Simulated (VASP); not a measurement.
Crystal: Ge5S.

```
Ge S
1.0
     8.15731    0.00000    0.00000
     0.00000    8.15731    0.00000
     0.00000    0.00000    2.43910
Ge S
5 1
Direct
  0.83496 0.50000 0.00000
  0.16504 0.50000 0.00000
  0.50000 0.83496 0.00000
  0.50000 0.16504 0.00000
  0.50000 0.50000 0.00000
  0.00000 0.00000 0.50000
```

The cell was generated, and may not be a known phase.

- Program: VASP 6.6.1
- Task: relaxation of cell and atoms
- Functional: PBE
- Potentials or basis: VASP PAW PBE potentials, release 64 (Ge_d, S)
- Cutoff: 600 eV
- k mesh: 2 × 2 × 8
- Occupations: gaussian, width 0.1 eV
- Spin: no spin polarisation

At the start: pressure 1.1 GPa; volume 27.05 Å³/atom.

Task: How do energy, volume and symmetry change on relaxing?

Result: Over 15 steps the energy falls by 45.0 meV/atom and the volume is 26.32 Å³/atom (-2.7 %); space group P4/mmm (No. 123, to 0.1 Å) before and after.

Step by step:
| step | energy change (eV) | largest force (eV/Å) | pressure (GPa) | volume (Å³) |
| --- | --- | --- | --- | --- |
| 1 | 0.0000 | 0.3334 | 1.05 | 162.30 |
| 2 | -0.1928 | 0.0847 | -2.08 | 166.04 |
| 3 | -0.2410 | 0.0181 | -1.20 | 164.89 |
| 4 | -0.2646 | 0.0369 | -0.43 | 160.56 |
| 5 | -0.2659 | 0.0879 | 0.34 | 157.39 |
| 6 | -0.2671 | 0.0661 | 0.07 | 158.63 |
| 7 | -0.2671 | 0.0641 | 0.05 | 158.77 |
| 8 | -0.2671 | 0.0622 | 0.01 | 158.90 |
| 9 | -0.2681 | 0.0627 | -0.09 | 158.82 |
| 10 | -0.2687 | 0.0484 | -0.18 | 158.65 |
| 11 | -0.2688 | 0.0542 | -0.15 | 158.69 |
| 12 | -0.2693 | 0.0428 | -0.12 | 158.50 |
| 13 | -0.2699 | 0.0029 | -0.07 | 157.93 |
| 14 | -0.2699 | 0.0042 | 0.18 | 157.85 |
| 15 | -0.2699 | 0.0026 | 0.02 | 157.92 |

Final structure:
```
Ge S
1.0
     7.87158    0.00000    0.00000
     0.00000    7.87158    0.00000
     0.00000    0.00000    2.54863
Ge S
5 1
Direct
  0.83448 0.50000 0.00000
  0.16552 0.50000 0.00000
  0.50000 0.83448 0.00000
  0.50000 0.16552 0.00000
  0.50000 0.50000 0.00000
  0.00000 0.00000 0.50000
```

Caveat: the k points lie up to 0.40 Å⁻¹ apart in the final cell, too coarse for converged energies and pressures of a metal.

Cost: the PBE cell relaxation behind this (6 atoms in its input) took 14 min (wall time) on one MPI rank of Intel Xeon 6975P-C (Granite Rapids). The command was `mpirun -np 1 vasp_std > vasp.out`. The host was shared with other jobs, which can slow a run.
